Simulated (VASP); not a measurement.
# TaN (P6_3mc) in VASP: further runs

Runs on TaN. Level: PBE. Tasks: single point.

Program: VASP 6.6.1. These are calculated values, not measurements. Logs are shortened: lines on timing, memory, paths and dates and some standing lists are left out, and cuts for length are marked.

## Step 1: The cell of the first run

Symmetry: P6_3mc, No. 186, hexagonal system. Conventional cell: a = 3.050 Å, b = 3.050 Å, c = 4.940 Å, α = 90.00°, β = 90.00°, γ = 120.00°. Ta (site symmetry 3m) has 4 N at 1.85 to 1.90 Å within 2.5 Å. N (site symmetry 3m) has 4 Ta at 1.85 to 1.90 Å within 2.5 Å.

## Step 2: Single point, PBE

INCAR

```
PREC = Accurate
ENCUT = 520
EDIFF = 1E-6
ISMEAR = 0
SIGMA = 0.1
LREAL = F
LASPH = T
NELM = 100
ALGO = Fast
ISIF = 2
LWAVE = F
LCHARG = F
GGA = PE
NBANDS = 24
ISYM = 0
```

KPOINTS

```
Automatic mesh
0
Gamma
  12 12 6
  0.5 0.5 0.5
```

POSCAR

```
TaN
1.0
    3.0500010905      0.0000000000      0.0000000000
   -1.5250005453      2.6413784260      0.0000000000
    0.0000000000      0.0000000000      4.9400000000
Ta N
2 2
Direct
    0.3333333333      0.6666666667      0.0000000000
    0.6666666667      0.3333333333      0.5000000000
    0.3333333333      0.6666666667      0.3850000000
    0.6666666667      0.3333333333      0.8850000000
```

Potentials or basis: VASP PAW PBE potentials, release 64 (Ta_pv, N).

Started as:

```
$ cat potpaw_PBE.64/Ta_pv/POTCAR potpaw_PBE.64/N/POTCAR > POTCAR
$ mpirun -np 1 vasp_std > vasp.out
```

OUTCAR:

```text
PREC = Accurate
   ENCUT = 520
   EDIFF = 1E-6
   ISMEAR = 0
   LREAL = F
   LASPH = T
   NELM = 100
   ISIF = 2
   GGA = PE
   ISYM = 0

 ion  position               nearest neighbor table
   1  0.333  0.667  0.000-   4 1.85   4 1.85   4 1.85   3 1.90   2 3.03   2 3.03   2 3.03   2 3.03
                             2 3.03   2 3.03
   2  0.667  0.333  0.500-   3 1.85   3 1.85   3 1.85   4 1.90   1 3.03   1 3.03   1 3.03   1 3.03
                             1 3.03   1 3.03
   3  0.333  0.667  0.385-   2 1.85   2 1.85   2 1.85   1 1.90
   4  0.667  0.333  0.885-   1 1.85   1 1.85   1 1.85   2 1.90

IMPORTANT INFORMATION: All symmetrisations will be switched off!
NOSYMM: (Re-)initialisation of all symmetry stuff for point group C_1.

----------------------------------------------------------------------------------------

                                     Primitive cell

  volume of cell :      39.7977

  direct lattice vectors                    reciprocal lattice vectors
     3.050001090  0.000000000  0.000000000     0.327868735  0.189295103  0.000000000
    -1.525000545  2.641378426  0.000000000     0.000000000  0.378590205  0.000000000
     0.000000000  0.000000000  4.940000000     0.000000000  0.000000000  0.202429150

  length of vectors
     3.050001090  3.050001091  4.940000000     0.378590205  0.378590205  0.202429150

  position of ions in fractional coordinates (direct lattice)
     0.333333333  0.666666667  0.000000000
     0.666666667  0.333333333  0.500000000
     0.333333333  0.666666667  0.385000000
     0.666666667  0.333333333  0.885000000

  ion indices of the primitive-cell ions
   primitive index   ion index
                 1           1
                 2           2
                 3           3
                 4           4

----------------------------------------------------------------------------------------

 KPOINTS: Automatic mesh

Automatic generation of k-mesh.
 Grid dimensions read from file:
 generate k-points for:   12   12    6

 Generating k-lattice:

  Cartesian coordinates                     Fractional coordinates (reciprocal lattice)
     0.027322395  0.015774592  0.000000000     0.083333333  0.000000000  0.000000000
     0.000000000  0.031549184  0.000000000     0.000000000  0.083333333  0.000000000
     0.000000000  0.000000000  0.033738192     0.000000000  0.000000000  0.166666667

  Length of vectors
     0.031549184  0.031549184  0.033738192

  Shift w.r.t. Gamma in fractional coordinates (k-lattice)
     0.500000000  0.500000000  0.500000000

 Subroutine IBZKPT returns following result:
 ===========================================

 Found   1296 irreducible k-points:

 Following reciprocal coordinates:
            Coordinates               Weight
  0.041667  0.041667  0.083333      2.000000
 -0.041667  0.083333  0.083333      2.000000
 -0.083333  0.041667  0.083333      2.000000
 -0.041667 -0.041667  0.083333      2.000000
  0.041667 -0.083333  0.083333      2.000000
  0.083333 -0.041667  0.083333      2.000000
[... 16 lines left out ...]
  0.041667 -0.250000  0.083333      2.000000
  0.250000 -0.208333  0.083333      2.000000
 [... further k-points ...]
   k-points           NKPTS =   1296   k-points in BZ     NKDIM =   1296   number of bands    NBANDS=     24
   number of dos      NEDOS =    301   number of ions     NIONS =      4
   total plane-waves  NPLWV =  23040
   dimension x,y,z NGX =    24 NGY =   24 NGZ =   40
   dimension x,y,z NGXF=    48 NGYF=   48 NGZF=   80
   ions per type =               2   2
   NGX,Y,Z   is equivalent  to a cutoff of  13.08, 13.08, 13.46 a.u.
   NGXF,Y,Z  is equivalent  to a cutoff of  26.16, 26.16, 26.92 a.u.
 SYSTEM =  unknown system
   PREC   = accura    normal or accurate (medium, high low for compatibility)
   ISTART =      0    job   : 0-new  1-cont  2-samecut
   ICHARG =      2    charge: 1-file 2-atom 10-const
   ISPIN  =      1    spin polarized calculation?
   LNONCOLLINEAR =      F non collinear calculations
   LSORBIT =      F    spin-orbit coupling
   LASPH  =      T    aspherical Exc in radial PAW
   ENCUT  =  520.0 eV  38.22 Ry    6.18 a.u.   5.67  5.67  9.19*2*pi/ulx,y,z
   NELM   =    100;   NELMIN=  2; NELMDL= -5     # of ELM steps
   EDIFF  = 0.1E-05   stopping-criterion for ELM
   LREAL  =      F    real-space projection
   EDIFFG = 0.1E-04   stopping-criterion for IOM
   NSW    =      0    number of steps for IOM
   IBRION =     -1    ionic relax: 0-MD 1-quasi-New 2-CG
   NFREE  =      0    steps in history (QN), initial steepest desc. (CG)
   ISIF   =      2    stress and relaxation
   ISYM   =      0    0-nonsym 1-usesym 2-fastsym
   POTIM  = 0.5000    time-step for ionic-motion
   TEBEG  =    0.0;   TEEND  =   0.0 temperature during run
   PSTRESS=    0.0 pullay stress
   NELECT =      32.0000    total number of electrons
   NUPDOWN=      -1.0000    fix difference up-down
   EMIN   =  10.00;   EMAX   =-10.00  energy-range for DOS
   EFERMI =   0.00;   METHOD = LEGACY
   ISMEAR =     0;   SIGMA  =   0.10  broadening in eV -4-tet -1-fermi 0-gaus
   EFERMI_NEDOS =   21; number of points for ismear=-14 and -15
   IALGO  =     68    algorithm
   IMIX   =      4    mixing-type and parameters
     AMIX     =   0.40;   BMIX     =  1.00
     AMIX_MAG =   1.60;   BMIX_MAG =  1.00
  volume/ion in A,a.u.               =       9.95        67.14
  Fermi-wavevector in a.u.,A,eV,Ry     =   1.522319  2.876766 31.530886  2.317455
  Thomas-Fermi vector in A             =   2.630914
   LORBIT       =      0    0 simple, 1 ext, 2 COOP (PROOUT), +10 PAW based schemes
   GGA     = PE    functional components
   LHFCALC =     F    Hartree Fock is set to
   AEXX    =    0.0000 exact exchange contribution
   IVDW    =     0    specifies the selected vdW correction
   LEPSILON=     F    determine dielectric tensor
   LRPA    =     F    only Hartree local field effects (RPA)
 non-spin polarized calculation
 RMM-DIIS sequential band-by-band and
 Gauss-broadening in eV      SIGMA  =   0.10
  energy-cutoff  :      520.00
  volume of cell :       39.80
 maximum number of plane-waves:      1093
   NGX = 11   NGY = 11   NGZ = 19

 number of electron      32.0000000 magnetization

 Free energy of the ion-electron system (eV)
  ---------------------------------------------------
  ext. energy  EPLUGINS =         0.00000000
  ---------------------------------------------------
  free energy    TOTEN  =       -37.66822522 eV

  energy without entropy =      -37.66096168  energy(sigma->0) =      -37.66459345

 E-fermi :   9.7952     XC(G=0): -13.5444

 val. band max:        9.7883309688   @ k =   0.3750  -0.3333  -0.4167
 cond. band min:       9.8079819923   @ k =  -0.0833  -0.2917  -0.4167
 fundamental gap:      0.0196510235
 Fermi energy:         9.7952099358

 k-point     1 :       0.0417    0.0417    0.0833
  band No.  band energies     occupation
      1     -26.2985      2.00000
      2     -25.2756      2.00000
      3     -25.2394      2.00000
      4     -25.1078      2.00000
      5     -25.0475      2.00000
      6     -25.0076      2.00000
[... 16 lines left out ...]
     23      16.4328      0.00000
     24      16.5892      0.00000

 k-point     2 :      -0.0417    0.0833    0.0833
  band No.  band energies     occupation
      1     -26.2985      2.00000
      2     -25.2756      2.00000
      3     -25.2394      2.00000
      4     -25.1078      2.00000
      5     -25.0475      2.00000
      6     -25.0076      2.00000
[... 16 lines left out ...]
     23      16.4328      0.00000
     24      16.5892      0.00000

 k-point     3 :      -0.0833    0.0417    0.0833
  band No.  band energies     occupation
      1     -26.2985      2.00000
      2     -25.2756      2.00000
      3     -25.2394      2.00000
      4     -25.1078      2.00000
      5     -25.0475      2.00000
      6     -25.0076      2.00000
[... 16 lines left out ...]
     23      16.4328      0.00000
     24      16.5892      0.00000

 k-point     4 :      -0.0417   -0.0417    0.0833
  band No.  band energies     occupation
      1     -26.2985      2.00000
      2     -25.2756      2.00000
      3     -25.2394      2.00000
      4     -25.1078      2.00000
      5     -25.0475      2.00000
      6     -25.0076      2.00000
[... 16 lines left out ...]
     23      16.4328      0.00000
     24      16.5892      0.00000

 k-point     5 :       0.0417   -0.0833    0.0833
  band No.  band energies     occupation
      1     -26.2985      2.00000
      2     -25.2756      2.00000
      3     -25.2394      2.00000
      4     -25.1078      2.00000
      5     -25.0475      2.00000
      6     -25.0076      2.00000
[... 16 lines left out ...]
     23      16.4328      0.00000
     24      16.5892      0.00000

 k-point     6 :       0.0833   -0.0417    0.0833
  band No.  band energies     occupation
      1     -26.2985      2.00000
      2     -25.2756      2.00000
      3     -25.2394      2.00000
      4     -25.1078      2.00000
      5     -25.0475      2.00000
      6     -25.0076      2.00000
[... 16 lines left out ...]
     23      16.4328      0.00000
     24      16.5892      0.00000
[... 379 lines left out ...]
 k-point    21 :      -0.2500    0.2083    0.0833
  band No.  band energies     occupation
      1     -26.1657      2.00000
      2     -25.6615      2.00000
      3     -25.5629      2.00000
      4     -25.3553      2.00000
      5     -25.1258      2.00000
      6     -25.0795      2.00000
[... 16 lines left out ...]
     23      17.0916      0.00000
     24      18.0713      0.00000

 k-point    22 :      -0.2083   -0.0417    0.0833
  band No.  band energies     occupation
      1     -26.1657      2.00000
      2     -25.6616      2.00000
      3     -25.5629      2.00000
      4     -25.3553      2.00000
      5     -25.1258      2.00000
      6     -25.0795      2.00000
[... 16 lines left out ...]
     23      17.0916      0.00000
     24      18.0715      0.00000

 k-point    23 :       0.0417   -0.2500    0.0833
  band No.  band energies     occupation
      1     -26.1657      2.00000
      2     -25.6615      2.00000
      3     -25.5629      2.00000
      4     -25.3553      2.00000
      5     -25.1258      2.00000
      6     -25.0795      2.00000
[... 16 lines left out ...]
     23      17.0916      0.00000
     24      18.0723      0.00000

 k-point    24 :       0.2500   -0.2083    0.0833
  band No.  band energies     occupation
      1     -26.1657      2.00000
      2     -25.6616      2.00000
      3     -25.5629      2.00000
      4     -25.3553      2.00000
      5     -25.1258      2.00000
      6     -25.0795      2.00000
[... 16 lines left out ...]
     23      17.0916      0.00000
     24      18.0713      0.00000

 [... further k-points ...]

------------------------ aborting loop because EDIFF is reached ----------------------------------------

  FORCE on cell =-STRESS in cart. coord.  units (eV):
  Direction    XX          YY          ZZ          XY          YZ          ZX
  --------------------------------------------------------------------------------------
  -------------------------------------------------------------------------------------
  Total       37.0545892     37.0545834     30.4990046      0.0000019      0.0000010     -0.0000045
  in kB     1491.7464584   1491.7462250   1227.8312372      0.0000754      0.0000385     -0.0001793
  external PRESSURE =    1403.7746402 kB  Pullay stress =       0.0000000 kB

 VOLUME and BASIS-vectors are now :
 -----------------------------------------------------------------------------
  energy-cutoff  :      520.00
  volume of cell :       39.80
      direct lattice vectors                 reciprocal lattice vectors
     3.050001090  0.000000000  0.000000000     0.327868735  0.189295103  0.000000000
    -1.525000545  2.641378426  0.000000000     0.000000000  0.378590205  0.000000000
     0.000000000  0.000000000  4.940000000     0.000000000  0.000000000  0.202429150

 POSITION                                       TOTAL-FORCE (eV/Angst)
 -----------------------------------------------------------------------------------
     -0.00000      1.76092      0.00000         0.000004      0.000001      2.325911
      1.52500      0.88046      2.47000        -0.000001      0.000000      2.325874
     -0.00000      1.76092      1.90190        -0.000002     -0.000001     -2.325855
      1.52500      0.88046      4.37190        -0.000001     -0.000001     -2.325930
 -----------------------------------------------------------------------------------
    total drift:                               -0.000001      0.000001      0.000488

  FREE ENERGIE OF THE ION-ELECTRON SYSTEM (eV)
  ---------------------------------------------------
  free  energy   TOTEN  =       -37.6682252196 eV

  energy  without entropy=      -37.6609616808  energy(sigma->0) =      -37.66459345
```

Run time: 15 min. Hardware: 1 thread of Oxide Virtual Turin-like, shared host; peak memory 0.99 GiB.

What came out:

| Item | Value |
| --- | --- |
| Free energy | -37.6682 eV |
| Pressure | 140.4 GPa |
| Largest force | 2.326 eV/Å |
| Band gap on the k mesh | zero (bands 16 and 17 overlap by 2.02 eV) |

Forces on the atoms (eV/Å):
```
Ta   0.000  0.000  2.326
Ta   0.000  0.000  2.326
N    0.000  0.000 -2.326
N    0.000  0.000 -2.326
```

Levels at points of the mesh, in eV from the Fermi level:
| k point | band 13 | band 14 | band 15 | band 16 | band 17 | band 18 | band 19 | band 20 |
| --- | --- | --- | --- | --- | --- | --- | --- | --- |
| (0.04, 0.04, 0.08) | -7.80 | -7.61 | -1.09 | -0.85 | 0.02 | 1.65 | 2.76 | 3.11 |

Caveat: the stress differs along the axes, from 123 to 149 GPa; spin-orbit coupling is left out, which moves the levels of the heavy elements; forces of over 1 eV/Å act on the atoms, so gaps and moduli don't describe the material at rest.

## Step 3: Single point, PBE

INCAR

```
ALGO = Fast
EDIFF = 1E-6
ENCUT = 520
GGA = PE
ISIF = 2
ISMEAR = 0
ISYM = 0
LASPH = True
LCHARG = True
LELF = True
LREAL = False
LVHAR = True
LWAVE = False
NBANDS = 24
NELM = 80
PREC = Accurate
SIGMA = 0.1
```

KPOINTS

```
Automatic mesh
0
Gamma
  12 12 8
  0.5 0.5 0.5
```

POSCAR is that of step 2.

Potentials or basis: VASP PAW PBE potentials, release 64 (Ta_pv, N).

Started as:

```
$ cat potpaw_PBE.64/Ta_pv/POTCAR potpaw_PBE.64/N/POTCAR > POTCAR
$ mpirun -np 1 vasp_std > vasp.out
```

Wall time 22 min (1 thread of Oxide Virtual Turin-like, shared host); peak memory 1.3 GiB.

Results (log left out):

- Free energy: -37.6759 eV
- Pressure: 140.3 GPa
- Largest force: 2.399 eV/Å
- Band gap on the k mesh: zero (bands 16 and 17 overlap by 2.23 eV)

Forces on the atoms (eV/Å):
```
Ta   0.000  0.000  2.399
Ta   0.000  0.000  2.399
N    0.000  0.000 -2.399
N    0.000  0.000 -2.399
```

Stress tensor (GPa, compression positive):
```
148.92   0.00   0.00
  0.00 148.92   0.00
  0.00   0.00 123.00
```

Levels at points of the mesh, in eV from the Fermi level:
| k point | band 13 | band 14 | band 15 | band 16 | band 17 | band 18 | band 19 | band 20 |
| --- | --- | --- | --- | --- | --- | --- | --- | --- |
| (0.04, 0.04, 0.06) | -7.77 | -7.56 | -1.10 | -0.85 | 0.00 | 1.63 | 2.79 | 3.15 |

Caveat: the stress differs along the axes, from 123 to 149 GPa; spin-orbit coupling is left out, which moves the levels of the heavy elements; forces of over 1 eV/Å act on the atoms, so gaps and moduli don't describe the material at rest.
